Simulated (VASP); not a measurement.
# Si4Ge (C2/m) in VASP: single point with PBE

Aim: the single point of Si4Ge with PBE.

Program: VASP 6.6.1. These are calculated values, not measurements. Logs are shortened: lines on timing, memory, paths and dates and some standing lists are left out, and cuts for length are marked.

## Step 1: The cell of the first run

It takes space group C2/m (No. 12, monoclinic). Conventional cell: a = 4.948 Å, b = 2.979 Å, c = 10.817 Å, α = 90.00°, β = 92.42°, γ = 90.00°. Si (site symmetry m) has 9 Si at 2.55 to 2.98 Å and 3 Ge at 2.90 to 3.40 Å within 3.4 Å. Si (site symmetry m) has 12 Si at 2.55 to 2.98 Å within 3.4 Å. Within 3.8 Å of Ge (site symmetry 2/m) lie 6 Ge at 2.89 to 2.98 Å and 8 Si at 2.90 to 3.62 Å.

## Step 2: Single point, PBE

Input file INCAR:

```
SYSTEM = Si4Ge
PREC     = Accurate       ! precision mode
ENCUT    = 500            ! plane-wave cutoff, eV
EDIFF    = 1E-6           ! SCF threshold, eV
ISMEAR   = 0              ! smearing method
SIGMA    = 0.2            ! smearing width, eV
LREAL    = .FALSE.        ! projectors in reciprocal space
LASPH    = .TRUE.         ! aspherical terms in the spheres
NELM     = 120            ! most SCF steps
ALGO     = Normal         ! electronic algorithm
ISIF     = 2              ! what is computed and relaxed
LWAVE    = .FALSE.        ! write WAVECAR
LCHARG   = .FALSE.        ! write CHGCAR
GGA      = PE             ! functional
NBANDS   = 23             ! bands
GGA_COMPAT= .FALSE.
```

Input file KPOINTS:

```
Automatic mesh
0
G
  6 6 2
  0 0 0
```

Input file POSCAR:

```
Si4Ge
1.0
    2.4721153560     -1.4893175582      0.0925695437
    2.4721153560      1.4893175582      0.0925695437
    0.0515378035      0.0000000000     10.8172244363
Si Ge
4 1
Direct
    0.4890900078      0.4890900078      0.7697731881
    0.1560797125      0.1560797125      0.5912759395
    0.8439202875      0.8439202875      0.4087240605
    0.5109099922      0.5109099922      0.2302268119
    0.0000000000      0.0000000000      0.0000000000
```

Potentials or basis: VASP PAW PBE potentials, release 64 (Si, Ge_d).

Command:

```bash
> cat potpaw_PBE.64/Si/POTCAR potpaw_PBE.64/Ge_d/POTCAR > POTCAR
> mpirun -np 1 vasp_std > vasp.out
```

OUTCAR:

```text
SYSTEM = Si4Ge
   PREC = Accurate
   ENCUT = 500
   EDIFF = 1E-6
   ISMEAR = 0
   LREAL = .FALSE.
   LASPH = .TRUE.
   NELM = 120
   ISIF = 2
   GGA = PE

 ion  position               nearest neighbor table
   1  0.489  0.489  0.770-   2 2.55   2 2.55   2 2.59   5 2.90   5 2.90
   2  0.156  0.156  0.591-   1 2.55   1 2.55   3 2.56   1 2.59   3 2.61   3 2.61
   3  0.844  0.844  0.409-   4 2.55   4 2.55   2 2.56   4 2.59   2 2.61   2 2.61
   4  0.511  0.511  0.230-   3 2.55   3 2.55   3 2.59   5 2.90   5 2.90
   5  0.000  0.000  0.000-   4 2.90   4 2.90   1 2.90   1 2.90

  LATTYP: Found a base centered monoclinic cell.
 ALAT       =     4.9476958087
 B/A-ratio  =     0.6020247064
 C/A-ratio  =     2.1863403952
 COS(beta)  =    -0.0421798591

  Lattice vectors:

 A1 = (  -2.4721153560,   1.4893175582,  -0.0925695437)
 A2 = (  -2.4721153560,  -1.4893175582,  -0.0925695437)
 A3 = (   0.0515378035,   0.0000000000,  10.8172244363)

Analysis of symmetry for initial positions (statically):
=====================================================================
 Subroutine PRICEL returns:
 Original cell was already a primitive cell.

 Routine SETGRP: Setting up the symmetry group for a
 base centered monoclinic supercell.

 Subroutine GETGRP returns: Found  4 space group operations
 (whereof  4 operations were pure point group operations)
 out of a pool of  4 trial point group operations.

The static configuration has the point symmetry C_2h.

Analysis of symmetry for dynamics (positions and initial velocities):
=====================================================================
 Subroutine PRICEL returns:
 Original cell was already a primitive cell.

 Routine SETGRP: Setting up the symmetry group for a
 base centered monoclinic supercell.

 Subroutine GETGRP returns: Found  4 space group operations
 (whereof  4 operations were pure point group operations)
 out of a pool of  4 trial point group operations.

The dynamic configuration has the point symmetry C_2h.

 Subroutine INISYM returns: Found  4 space group operations
 (whereof  4 operations are pure point group operations),
 and found     1 'primitive' translations

----------------------------------------------------------------------------------------

                                     Primitive cell

  volume of cell :      79.6387

[... 88 lines left out ...]
   ISPIN  =      1    spin polarized calculation?
   LNONCOLLINEAR =      F non collinear calculations
   LSORBIT =      F    spin-orbit coupling
   LASPH  =      T    aspherical Exc in radial PAW
   ENCUT  =  500.0 eV  36.75 Ry    6.06 a.u.   5.26  5.26 19.72*2*pi/ulx,y,z
   NELM   =    120;   NELMIN=  2; NELMDL= -5     # of ELM steps
   EDIFF  = 0.1E-05   stopping-criterion for ELM
   LREAL  =      F    real-space projection
   EDIFFG = 0.1E-04   stopping-criterion for IOM
   NSW    =      0    number of steps for IOM
   IBRION =     -1    ionic relax: 0-MD 1-quasi-New 2-CG
   NFREE  =      0    steps in history (QN), initial steepest desc. (CG)
   ISIF   =      2    stress and relaxation
   ISYM   =      2    0-nonsym 1-usesym 2-fastsym
   POTIM  = 0.5000    time-step for ionic-motion
   TEBEG  =    0.0;   TEEND  =   0.0 temperature during run
   PSTRESS=    0.0 pullay stress
   NELECT =      30.0000    total number of electrons
   NUPDOWN=      -1.0000    fix difference up-down
   EMIN   =  10.00;   EMAX   =-10.00  energy-range for DOS
   EFERMI =   0.00;   METHOD = LEGACY
   ISMEAR =     0;   SIGMA  =   0.20  broadening in eV -4-tet -1-fermi 0-gaus
   EFERMI_NEDOS =   21; number of points for ismear=-14 and -15
   IALGO  =     38    algorithm
   IMIX   =      4    mixing-type and parameters
     AMIX     =   0.40;   BMIX     =  1.00
     AMIX_MAG =   1.60;   BMIX_MAG =  1.00
  volume/ion in A,a.u.               =      15.93       107.49
  Fermi-wavevector in a.u.,A,eV,Ry     =   1.182335  2.234289 19.019794  1.397915
  Thomas-Fermi vector in A             =   2.318591
   LORBIT       =      0    0 simple, 1 ext, 2 COOP (PROOUT), +10 PAW based schemes
   GGA     = PE    functional components
   LHFCALC =     F    Hartree Fock is set to
   AEXX    =    0.0000 exact exchange contribution
   IVDW    =     0    specifies the selected vdW correction
   LEPSILON=     F    determine dielectric tensor
   LRPA    =     F    only Hartree local field effects (RPA)
 non-spin polarized calculation
 Gauss-broadening in eV      SIGMA  =   0.20
  energy-cutoff  :      500.00
  volume of cell :       79.64
 maximum number of plane-waves:      2044
 NGX is ok and might be reduce to    24
   NGX = 11   NGY = 11   NGZ = 39

 number of electron      29.9999988 magnetization

 Free energy of the ion-electron system (eV)
  ---------------------------------------------------
  ext. energy  EPLUGINS =         0.00000000
  ---------------------------------------------------
  free energy    TOTEN  =       -23.77132724 eV

  energy without entropy =      -23.74673983  energy(sigma->0) =      -23.75903353

 E-fermi :   8.7648     XC(G=0): -11.0431

 val. band max:        8.7350466716   @ k =   0.3333   0.3333   0.5000
 cond. band min:       8.9150745204   @ k =   0.5000   0.5000   0.5000
 fundamental gap:      0.1800278489
 Fermi energy:         8.7648338657

 k-point     1 :       0.0000    0.0000    0.0000
  band No.  band energies     occupation
      1     -16.1554      2.00000
      2     -16.1399      2.00000
      3     -16.1246      2.00000
      4     -16.0622      2.00000
      5     -16.0552      2.00000
      6      -5.2390      2.00000
[... 613 lines left out ...]
     22      13.4476      0.00000
     23      13.8339      0.00000

 [... further k-points ...]
[... 5 lines left out ...]
  --------------------------------------------------------------------------------------
  -------------------------------------------------------------------------------------
  Total       -0.0651795     -0.1002407     -0.3622347      0.0000000      0.0000000      0.0179011
  in kB       -1.3112844     -2.0166484     -7.2874603      0.0000000      0.0000000      0.3601357
  external PRESSURE =      -3.5384644 kB  Pullay stress =       0.0000000 kB

 VOLUME and BASIS-vectors are now :
 -----------------------------------------------------------------------------
  energy-cutoff  :      500.00
  volume of cell :       79.64
      direct lattice vectors                 reciprocal lattice vectors
     2.472115356 -1.489317558  0.092569544     0.202292024 -0.335724236 -0.000963804
     2.472115356  1.489317558  0.092569544     0.202292024  0.335724236 -0.000963804
     0.051537803  0.000000000 10.817224436    -0.003462271  0.000000000  0.092461652

 POSITION                                       TOTAL-FORCE (eV/Angst)
 -----------------------------------------------------------------------------------
      2.45785      0.00000      8.41736         0.003735      0.000000      0.020370
      0.80217      0.00000      6.42486        -0.000654      0.000000     -0.002176
      4.19360      0.00000      4.57750         0.000654      0.000000      0.002176
      2.53792      0.00000      2.58500        -0.003735      0.000000     -0.020370
      0.00000      0.00000      0.00000        -0.000000      0.000000      0.000000
 -----------------------------------------------------------------------------------
    total drift:                               -0.000000      0.000000     -0.000000

  FREE ENERGIE OF THE ION-ELECTRON SYSTEM (eV)
  ---------------------------------------------------
  free  energy   TOTEN  =       -23.7713272447 eV

  energy  without entropy=      -23.7467398253  energy(sigma->0) =      -23.75903353
```

OSZICAR:

```text
N       E                     dE             d eps       ncg     rms          rms(c)
DAV:   1     0.164638449847E+03    0.16464E+03   -0.12882E+04  1495   0.211E+03
DAV:   2    -0.156435754261E+01   -0.16620E+03   -0.15608E+03  1294   0.562E+02
DAV:   3    -0.234313221416E+02   -0.21867E+02   -0.21101E+02  1504   0.995E+01
DAV:   4    -0.240674907590E+02   -0.63617E+00   -0.63534E+00  1480   0.177E+01
DAV:   5    -0.240820492549E+02   -0.14558E-01   -0.14556E-01  1569   0.307E+00    0.554E+00
DAV:   6    -0.238200022814E+02    0.26205E+00   -0.11435E+00  1585   0.615E+00    0.315E+00
DAV:   7    -0.237842419306E+02    0.35760E-01   -0.17189E-01  1537   0.217E+00    0.182E+00
DAV:   8    -0.237713365362E+02    0.12905E-01   -0.53120E-02  1499   0.112E+00    0.305E-01
DAV:   9    -0.237714100306E+02   -0.73494E-04   -0.50549E-03  1488   0.344E-01    0.203E-01
DAV:  10    -0.237713568570E+02    0.53174E-04   -0.28420E-04  1526   0.950E-02    0.106E-01
DAV:  11    -0.237713301463E+02    0.26711E-04   -0.71175E-05  1525   0.504E-02    0.146E-02
DAV:  12    -0.237713275723E+02    0.25740E-05   -0.10690E-05  1472   0.157E-02    0.569E-03
DAV:  13    -0.237713272447E+02    0.32764E-06   -0.12245E-06  1017   0.523E-03
   1 F= -.23771327E+02 E0= -.23759034E+02  d E =-.245874E-01
```

stdout:

```text
POSCAR found type information on POSCAR SiGe
 POSCAR found :  2 types and       5 ions
 scaLAPACK will be used
 LDA part: xc-table for (Slater+PW92), standard interpolation
 POSCAR, INCAR and KPOINTS ok, starting setup
 FFT: planning ... GRIDC
 FFT: planning ... GRID_SOFT
 FFT: planning ... GRID
 WAVECAR not read
 entering main loop
```

Wall time 24 s (1 thread of Intel Xeon 6975P-C (Granite Rapids), shared host); peak memory 0.2 GiB.

What came out:

```
Free energy            : -23.7713 eV
Pressure               : -0.4 GPa
Largest force          : 0.021 eV/Å
Band gap on the k mesh : zero (band 15 reaches 14.43 eV, above the bottom of band 16 at 6.13 eV)
```

Forces on the atoms (eV/Å):
```
Si   0.004  0.000  0.020
Si  -0.001  0.000 -0.002
Si   0.001  0.000  0.002
Si  -0.004  0.000 -0.020
Ge   0.000  0.000  0.000
```

Levels at points of the mesh, in eV from the Fermi level:
```
           k point  band 13  band 14  band 15  band 16  band 17  band 18
(0.00, 0.00, 0.00)     4.98     5.37     5.56     5.96     6.17     6.59
(0.50, 0.00, 0.00)    -3.45    -2.62    -2.34     1.59     1.79     2.42
(0.50, 0.50, 0.00)    -3.46    -2.89    -1.14     0.76     1.59     1.99
(0.00, 0.00, 0.50)     1.39     5.33     5.67     6.12     6.51     6.59
(0.50, 0.00, 0.50)    -4.86    -0.93    -0.54    -0.21    -0.14     1.79
(0.50, 0.50, 0.50)    -4.26    -1.15    -0.73     0.15     0.79     1.39
```

Caveat: the k points lie up to 0.41 Å⁻¹ apart.
